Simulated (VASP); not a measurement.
# NbC (Fm-3m) in VASP: a series of runs, part 2 of 2

VASP 6.6.1. The steps go on from the part before.

**3. Single point, PBE**

Input file INCAR:

```
SYSTEM = NbC
ALGO = Normal ; EDIFF = 1E-6
ENCUT = 600 ; GGA = PE
GGA_COMPAT = .False. ; ISIF = 2
ISMEAR = 0 ; LASPH = .True.
LCHARG = .False. ; LREAL = .False.
LWAVE = .False. ; NBANDS = 16
NELM = 120 ; PREC = Accurate
SIGMA = 0.025
```

Input file KPOINTS:

```
k-points
0
Gamma
  10 10 10
  0 0 0
```

Input file POSCAR:

```
NbC
1.0
    0.0000000000      2.2345500000      2.2345500000
    2.2345500000      0.0000000000      2.2345500000
    2.2345500000      2.2345500000      0.0000000000
Nb C
1 1
Direct
    0.0000000000      0.0000000000      0.0000000000
    0.5000000000      0.5000000000      0.5000000000
```

Potentials or basis: VASP PAW PBE potentials, release 64 (Nb_sv, C).

Command:

```sh
> cat potpaw_PBE.64/Nb_sv/POTCAR potpaw_PBE.64/C/POTCAR > POTCAR
> mpirun -np 1 vasp_std > vasp.out
```

OUTCAR:

```text
SYSTEM = NbC
   EDIFF = 1E-6
   ENCUT = 600
   GGA = PE
   ISIF = 2
   ISMEAR = 0
   LASPH = .True.
   LREAL = .False.
   NELM = 120
   PREC = Accurate

 ion  position               nearest neighbor table
   1  0.000  0.000  0.000-   2 2.23   2 2.23   2 2.23   2 2.23   2 2.23   2 2.23
   2  0.500  0.500  0.500-   1 2.23   1 2.23   1 2.23   1 2.23   1 2.23   1 2.23

  LATTYP: Found a face centered cubic cell.
 ALAT       =     4.4691000000

  Lattice vectors:

 A1 = (   0.0000000000,   2.2345500000,   2.2345500000)
 A2 = (   2.2345500000,   0.0000000000,   2.2345500000)
 A3 = (   2.2345500000,   2.2345500000,   0.0000000000)

Analysis of symmetry for initial positions (statically):
=====================================================================
 Subroutine PRICEL returns:
 Original cell was already a primitive cell.

 Routine SETGRP: Setting up the symmetry group for a
 face centered cubic supercell.

 Subroutine GETGRP returns: Found 48 space group operations
 (whereof 48 operations were pure point group operations)
 out of a pool of 48 trial point group operations.

The static configuration has the point symmetry O_h .

Analysis of symmetry for dynamics (positions and initial velocities):
=====================================================================
 Subroutine PRICEL returns:
 Original cell was already a primitive cell.

 Routine SETGRP: Setting up the symmetry group for a
 face centered cubic supercell.

 Subroutine GETGRP returns: Found 48 space group operations
 (whereof 48 operations were pure point group operations)
 out of a pool of 48 trial point group operations.

The dynamic configuration has the point symmetry O_h .

 Subroutine INISYM returns: Found 48 space group operations
 (whereof 48 operations are pure point group operations),
 and found     1 'primitive' translations
[... 111 lines left out ...]
   EFERMI_NEDOS =   21; number of points for ismear=-14 and -15
   IALGO  =     38    algorithm
   IMIX   =      4    mixing-type and parameters
     AMIX     =   0.40;   BMIX     =  1.00
     AMIX_MAG =   1.60;   BMIX_MAG =  1.00
  volume/ion in A,a.u.               =      11.16        75.30
  Fermi-wavevector in a.u.,A,eV,Ry     =   1.495172  2.825465 30.416346  2.235538
  Thomas-Fermi vector in A             =   2.607351
   LORBIT       =      0    0 simple, 1 ext, 2 COOP (PROOUT), +10 PAW based schemes
   GGA     = PE    functional components
   LHFCALC =     F    Hartree Fock is set to
   AEXX    =    0.0000 exact exchange contribution
   IVDW    =     0    specifies the selected vdW correction
   LEPSILON=     F    determine dielectric tensor
   LRPA    =     F    only Hartree local field effects (RPA)
 non-spin polarized calculation
 Gauss-broadening in eV      SIGMA  =   0.03
  energy-cutoff  :      600.00
  volume of cell :       22.32
 maximum number of plane-waves:       757
 NGX is ok and might be reduce to    28
   NGX = 13   NGY = 13   NGZ = 13

 number of electron      17.0000001 magnetization

 Free energy of the ion-electron system (eV)
  ---------------------------------------------------
  ext. energy  EPLUGINS =         0.00000000
  ---------------------------------------------------
  free energy    TOTEN  =       -20.55495597 eV

  energy without entropy =      -20.55460642  energy(sigma->0) =      -20.55478119

 E-fermi :  12.4279     XC(G=0): -13.0888

 val. band max:       12.4075601112   @ k =  -0.4000   0.4000   0.1000
 cond. band min:      12.6835672458   @ k =  -0.2000   0.2000   0.0000
 fundamental gap:      0.2760071346
 Fermi energy:        12.4278992918

 k-point     1 :       0.0000    0.0000    0.0000
  band No.  band energies     occupation
      1     -43.1833      2.00000
      2     -18.8888      2.00000
      3     -18.8888      2.00000
      4     -18.8888      2.00000
      5      -0.8689      2.00000
      6      11.2725      2.00000
[... 433 lines left out ...]
      3     -19.1331      2.00000
      4     -19.1072      2.00000
      5       0.8614      2.00000
      6       7.3785      2.00000
[... 8 lines left out ...]
     15      25.2619      0.00000
     16      27.9814      0.00000

 [... further k-points ...]

------------------------ aborting loop because EDIFF is reached ----------------------------------------

  FORCE on cell =-STRESS in cart. coord.  units (eV):
  Direction    XX          YY          ZZ          XY          YZ          ZX
  --------------------------------------------------------------------------------------
  -------------------------------------------------------------------------------------
  Total        0.3497618      0.3497618      0.3497618      0.0000000      0.0000000      0.0000000
  in kB       25.1120806     25.1120806     25.1120806      0.0000000      0.0000000      0.0000000
  external PRESSURE =      25.1120806 kB  Pullay stress =       0.0000000 kB

 VOLUME and BASIS-vectors are now :
 -----------------------------------------------------------------------------
  energy-cutoff  :      600.00
  volume of cell :       22.32
      direct lattice vectors                 reciprocal lattice vectors
     0.000000000  2.234550000  2.234550000    -0.223758699  0.223758699  0.223758699
     2.234550000  0.000000000  2.234550000     0.223758699 -0.223758699  0.223758699
     2.234550000  2.234550000  0.000000000     0.223758699  0.223758699 -0.223758699

 POSITION                                       TOTAL-FORCE (eV/Angst)
 -----------------------------------------------------------------------------------
      0.00000      0.00000      0.00000        -0.000000      0.000000     -0.000000
      2.23455      2.23455      2.23455         0.000000      0.000000      0.000000
 -----------------------------------------------------------------------------------
    total drift:                               -0.000000      0.000000      0.000000

  FREE ENERGIE OF THE ION-ELECTRON SYSTEM (eV)
  ---------------------------------------------------
  free  energy   TOTEN  =       -20.5549559660 eV

  energy  without entropy=      -20.5546064179  energy(sigma->0) =      -20.55478119
```

OSZICAR:

```text
N       E                     dE             d eps       ncg     rms          rms(c)
DAV:   1     0.151179155566E+03    0.15118E+03   -0.94688E+03  1504   0.118E+03
DAV:   2    -0.172304018055E+02   -0.16841E+03   -0.15958E+03  1760   0.395E+02
DAV:   3    -0.239362528319E+02   -0.67059E+01   -0.65292E+01  2168   0.707E+01
DAV:   4    -0.243078522154E+02   -0.37160E+00   -0.37114E+00  2072   0.151E+01
DAV:   5    -0.243154628914E+02   -0.76107E-02   -0.76091E-02  2104   0.202E+00    0.130E+01
DAV:   6    -0.206645911598E+02    0.36509E+01   -0.77832E+00  2368   0.290E+01    0.362E+00
DAV:   7    -0.205626457782E+02    0.10195E+00   -0.54327E-01  1912   0.725E+00    0.241E+00
DAV:   8    -0.205657334348E+02   -0.30877E-02   -0.14918E-01  2520   0.396E+00    0.159E+00
DAV:   9    -0.205546009008E+02    0.11133E-01   -0.24756E-02  2160   0.166E+00    0.199E-01
DAV:  10    -0.205549857180E+02   -0.38482E-03   -0.96776E-04  1792   0.336E-01    0.847E-02
DAV:  11    -0.205549565050E+02    0.29213E-04   -0.54379E-05  2152   0.789E-02    0.241E-02
DAV:  12    -0.205549559660E+02    0.53904E-06   -0.58115E-06  1880   0.213E-02
   1 F= -.20554956E+02 E0= -.20554781E+02  d E =-.349548E-03
```

stdout:

```text
POSCAR found type information on POSCAR NbC
 POSCAR found :  2 types and       2 ions
 scaLAPACK will be used
 LDA part: xc-table for (Slater+PW92), standard interpolation
 POSCAR, INCAR and KPOINTS ok, starting setup
 FFT: planning ... GRIDC
 FFT: planning ... GRID_SOFT
 FFT: planning ... GRID
 WAVECAR not read
 entering main loop
```

It took 21 s on 1 thread of Intel Xeon Platinum 8259CL at 2.50GHz (Skylake/Cascade Lake), shared host; peak memory 0.16 GiB.

Results:

- Free energy: -20.5550 eV
- Pressure: 2.5 GPa
- Band gap on the k mesh: zero (an odd number of electrons rules out a gap without spin polarisation)

Caveat: an odd number of electrons without spin polarisation forces a metal; a magnetic or distorted state may lie lower.

**4. Single point, PBE**

Input file INCAR:

```
SYSTEM = NbC
  PREC = Accurate
  ENCUT = 600
  EDIFF = 1E-6
  ISMEAR = 0
  SIGMA = 0.027000000000000003
  LREAL = .FALSE.
  LASPH = .TRUE.
  NELM = 120
  ALGO = Normal
  ISIF = 2
  LWAVE = .FALSE.
  LCHARG = .TRUE.
  GGA = PE
  LELF = .TRUE.
  LVHAR = .TRUE.
  NBANDS = 16
  GGA_COMPAT = .FALSE.
```

Input file KPOINTS:

```
regular mesh
0
G
  10 10 10
  0 0 0
```

POSCAR is that of step 3.

Command:

```sh
> cat potpaw_PBE.64/Nb_sv/POTCAR potpaw_PBE.64/C/POTCAR > POTCAR
> mpirun -np 1 vasp_std > vasp.out
```

Wall time 21 s (1 thread of Intel Xeon Platinum 8259CL at 2.50GHz (Skylake/Cascade Lake), shared host); peak memory 0.17 GiB.

The run converged. Its results:

| Item | Value |
| --- | --- |
| Free energy | -20.5550 eV |
| Pressure | 2.5 GPa |
| Band gap on the k mesh | zero (an odd number of electrons rules out a gap without spin polarisation) |

Levels at points of the mesh, in eV from the Fermi level:
| k point | band 5 | band 6 | band 7 | band 8 | band 9 | band 10 | band 11 | band 12 | band 13 | band 14 |
| --- | --- | --- | --- | --- | --- | --- | --- | --- | --- | --- |
| (0.00, 0.00, 0.00) | -13.30 | -1.16 | -1.16 | -1.16 | -0.07 | -0.07 | -0.07 | 0.51 | 0.51 | 7.78 |
| (0.50, 0.00, 0.00) | -9.63 | -7.41 | -4.97 | -4.97 | 2.29 | 2.29 | 3.72 | 5.94 | 9.08 | 9.08 |
| (0.50, 0.50, 0.00) | -11.95 | -4.02 | -3.70 | -1.16 | -1.16 | 2.14 | 3.38 | 3.38 | 6.63 | 10.14 |

Caveat: an odd number of electrons without spin polarisation forces a metal; a magnetic or distorted state may lie lower.

**5. Single point, PBE**

Input file INCAR:

```
SYSTEM = NbC
PREC = Accurate
ENCUT = 600
EDIFF = 1E-6
ISMEAR = 0
SIGMA = 0.028000000000000004
LREAL = .FALSE.
LASPH = .TRUE.
NELM = 120
ALGO = Normal
ISIF = 2
LWAVE = .FALSE.
LCHARG = .FALSE.
GGA = PE
NBANDS = 16
GGA_COMPAT = .FALSE.
```

KPOINTS is that of step 4.

POSCAR is that of step 4.

Potentials or basis: VASP PAW PBE potentials, release 64 (Nb_sv, C).

Command:

```sh
> cat potpaw_PBE.64/Nb_sv/POTCAR potpaw_PBE.64/C/POTCAR > POTCAR
> mpirun -np 1 vasp_std > vasp.out
```

OUTCAR:

```text
SYSTEM = NbC
   PREC = Accurate
   ENCUT = 600
   EDIFF = 1E-6
   ISMEAR = 0
   LREAL = .FALSE.
   LASPH = .TRUE.
   NELM = 120
   ISIF = 2
   GGA = PE

 ion  position               nearest neighbor table
   1  0.000  0.000  0.000-   2 2.23   2 2.23   2 2.23   2 2.23   2 2.23   2 2.23
   2  0.500  0.500  0.500-   1 2.23   1 2.23   1 2.23   1 2.23   1 2.23   1 2.23

  LATTYP: Found a face centered cubic cell.
 ALAT       =     4.4691000000

  Lattice vectors:

 A1 = (   0.0000000000,   2.2345500000,   2.2345500000)
 A2 = (   2.2345500000,   0.0000000000,   2.2345500000)
 A3 = (   2.2345500000,   2.2345500000,   0.0000000000)

Analysis of symmetry for initial positions (statically):
=====================================================================
 Subroutine PRICEL returns:
 Original cell was already a primitive cell.

 Routine SETGRP: Setting up the symmetry group for a
 face centered cubic supercell.

 Subroutine GETGRP returns: Found 48 space group operations
 (whereof 48 operations were pure point group operations)
 out of a pool of 48 trial point group operations.

The static configuration has the point symmetry O_h .

Analysis of symmetry for dynamics (positions and initial velocities):
=====================================================================
 Subroutine PRICEL returns:
 Original cell was already a primitive cell.

 Routine SETGRP: Setting up the symmetry group for a
 face centered cubic supercell.

 Subroutine GETGRP returns: Found 48 space group operations
 (whereof 48 operations were pure point group operations)
 out of a pool of 48 trial point group operations.

The dynamic configuration has the point symmetry O_h .

 Subroutine INISYM returns: Found 48 space group operations
 (whereof 48 operations are pure point group operations),
 and found     1 'primitive' translations

----------------------------------------------------------------------------------------

                                     Primitive cell

  volume of cell :      22.3152

  direct lattice vectors                    reciprocal lattice vectors
[... 109 lines left out ...]
  Fermi-wavevector in a.u.,A,eV,Ry     =   1.495172  2.825465 30.416346  2.235538
  Thomas-Fermi vector in A             =   2.607351
   LORBIT       =      0    0 simple, 1 ext, 2 COOP (PROOUT), +10 PAW based schemes
   GGA     = PE    functional components
   LHFCALC =     F    Hartree Fock is set to
   AEXX    =    0.0000 exact exchange contribution
   IVDW    =     0    specifies the selected vdW correction
   LEPSILON=     F    determine dielectric tensor
   LRPA    =     F    only Hartree local field effects (RPA)
 non-spin polarized calculation
 Gauss-broadening in eV      SIGMA  =   0.03
  energy-cutoff  :      600.00
  volume of cell :       22.32
 maximum number of plane-waves:       757
 NGX is ok and might be reduce to    28
   NGX = 13   NGY = 13   NGZ = 13

 number of electron      17.0000001 magnetization

 Free energy of the ion-electron system (eV)
  ---------------------------------------------------
  ext. energy  EPLUGINS =         0.00000000
  ---------------------------------------------------
  free energy    TOTEN  =       -20.55499793 eV

  energy without entropy =      -20.55460608  energy(sigma->0) =      -20.55480200

 E-fermi :  12.4303     XC(G=0): -13.0888

 val. band max:       12.4075550754   @ k =  -0.4000   0.4000   0.1000
 cond. band min:      12.6835675392   @ k =  -0.2000   0.2000   0.0000
 fundamental gap:      0.2760124638
 Fermi energy:        12.4303425016

 k-point     1 :       0.0000    0.0000    0.0000
  band No.  band energies     occupation
      1     -43.1833      2.00000
      2     -18.8888      2.00000
      3     -18.8888      2.00000
      4     -18.8888      2.00000
      5      -0.8689      2.00000
      6      11.2725      2.00000
[... 433 lines left out ...]
      3     -19.1331      2.00000
      4     -19.1072      2.00000
      5       0.8614      2.00000
      6       7.3785      2.00000
[... 8 lines left out ...]
     15      25.2619      0.00000
     16      27.9814      0.00000

 [... further k-points ...]

------------------------ aborting loop because EDIFF is reached ----------------------------------------

  FORCE on cell =-STRESS in cart. coord.  units (eV):
  Direction    XX          YY          ZZ          XY          YZ          ZX
  --------------------------------------------------------------------------------------
  -------------------------------------------------------------------------------------
  Total        0.3497637      0.3497637      0.3497637      0.0000000      0.0000000      0.0000000
  in kB       25.1122156     25.1122156     25.1122156      0.0000000      0.0000000      0.0000000
  external PRESSURE =      25.1122156 kB  Pullay stress =       0.0000000 kB

 VOLUME and BASIS-vectors are now :
 -----------------------------------------------------------------------------
  energy-cutoff  :      600.00
  volume of cell :       22.32
      direct lattice vectors                 reciprocal lattice vectors
     0.000000000  2.234550000  2.234550000    -0.223758699  0.223758699  0.223758699
     2.234550000  0.000000000  2.234550000     0.223758699 -0.223758699  0.223758699
     2.234550000  2.234550000  0.000000000     0.223758699  0.223758699 -0.223758699

 POSITION                                       TOTAL-FORCE (eV/Angst)
 -----------------------------------------------------------------------------------
      0.00000      0.00000      0.00000         0.000000     -0.000000      0.000000
      2.23455      2.23455      2.23455        -0.000000      0.000000     -0.000000
 -----------------------------------------------------------------------------------
    total drift:                               -0.000000      0.000000      0.000000

  FREE ENERGIE OF THE ION-ELECTRON SYSTEM (eV)
  ---------------------------------------------------
  free  energy   TOTEN  =       -20.5549979288 eV

  energy  without entropy=      -20.5546060789  energy(sigma->0) =      -20.55480200
```

OSZICAR:

```text
N       E                     dE             d eps       ncg     rms          rms(c)
DAV:   1     0.151179109687E+03    0.15118E+03   -0.94688E+03  1504   0.118E+03
DAV:   2    -0.172304498194E+02   -0.16841E+03   -0.15957E+03  1760   0.395E+02
DAV:   3    -0.239362750394E+02   -0.67058E+01   -0.65292E+01  2168   0.707E+01
DAV:   4    -0.243078761218E+02   -0.37160E+00   -0.37114E+00  2072   0.151E+01
DAV:   5    -0.243154869262E+02   -0.76108E-02   -0.76093E-02  2104   0.202E+00    0.130E+01
DAV:   6    -0.206646354167E+02    0.36509E+01   -0.77823E+00  2368   0.290E+01    0.362E+00
DAV:   7    -0.205626940478E+02    0.10194E+00   -0.54334E-01  1912   0.726E+00    0.241E+00
DAV:   8    -0.205657740145E+02   -0.30800E-02   -0.14914E-01  2520   0.396E+00    0.159E+00
DAV:   9    -0.205546418744E+02    0.11132E-01   -0.24782E-02  2176   0.166E+00    0.199E-01
DAV:  10    -0.205550276505E+02   -0.38578E-03   -0.96893E-04  1800   0.337E-01    0.845E-02
DAV:  11    -0.205549984653E+02    0.29185E-04   -0.54495E-05  2152   0.789E-02    0.242E-02
DAV:  12    -0.205549979288E+02    0.53654E-06   -0.58378E-06  1872   0.214E-02
   1 F= -.20554998E+02 E0= -.20554802E+02  d E =-.391850E-03
```

stdout:

```text
POSCAR found type information on POSCAR NbC
 POSCAR found :  2 types and       2 ions
 scaLAPACK will be used
 LDA part: xc-table for (Slater+PW92), standard interpolation
 POSCAR, INCAR and KPOINTS ok, starting setup
 FFT: planning ... GRIDC
 FFT: planning ... GRID_SOFT
 FFT: planning ... GRID
 WAVECAR not read
 entering main loop
```

Wall time 20 s (1 thread of Intel Xeon Platinum 8259CL at 2.50GHz (Skylake/Cascade Lake), shared host); peak memory 0.17 GiB.

What came out:

```yaml
Free_energy: -20.5550 eV
Pressure: 2.5 GPa
Band_gap_on_the_k_mesh: zero (an odd number of electrons rules out a gap without spin polarisation)
```

Levels at points of the mesh, in eV from the Fermi level:
```
           k point  band 6  band 7  band 8  band 9  band 10  band 11  band 12  band 13
(0.00, 0.00, 0.00)   -1.16   -1.16   -1.16   -0.07    -0.07    -0.07     0.50     0.50
(0.50, 0.00, 0.00)   -7.41   -4.97   -4.97    2.29     2.29     3.72     5.94     9.08
(0.50, 0.50, 0.00)   -4.02   -3.70   -1.16   -1.16     2.14     3.38     3.38     6.62
```

Caveat: an odd number of electrons without spin polarisation forces a metal; a magnetic or distorted state may lie lower.

**6. Summary**

```tsv
smearing	gap on the mesh (eV)	pressure (GPa)
gaussian 0.024 eV	none	2.5
gaussian 0.025 eV	none	2.5
gaussian 0.027 eV	none	2.5
gaussian 0.028 eV	none	2.5
```

Alike in all rows: task single point; level PBE; potentials or basis VASP PAW PBE potentials, release 64 (Nb_sv, C); no spin polarisation; cell as given; k mesh 10 × 10 × 10; cutoff (eV) 600.

Caveats: an odd number of electrons without spin polarisation forces a metal; a magnetic or distorted state may lie lower.

Total energies depend on the potentials used, so only differences within one code and one set of settings carry meaning.

The gap in the log of VASP goes by the Fermi energy; the results here count the filled bands.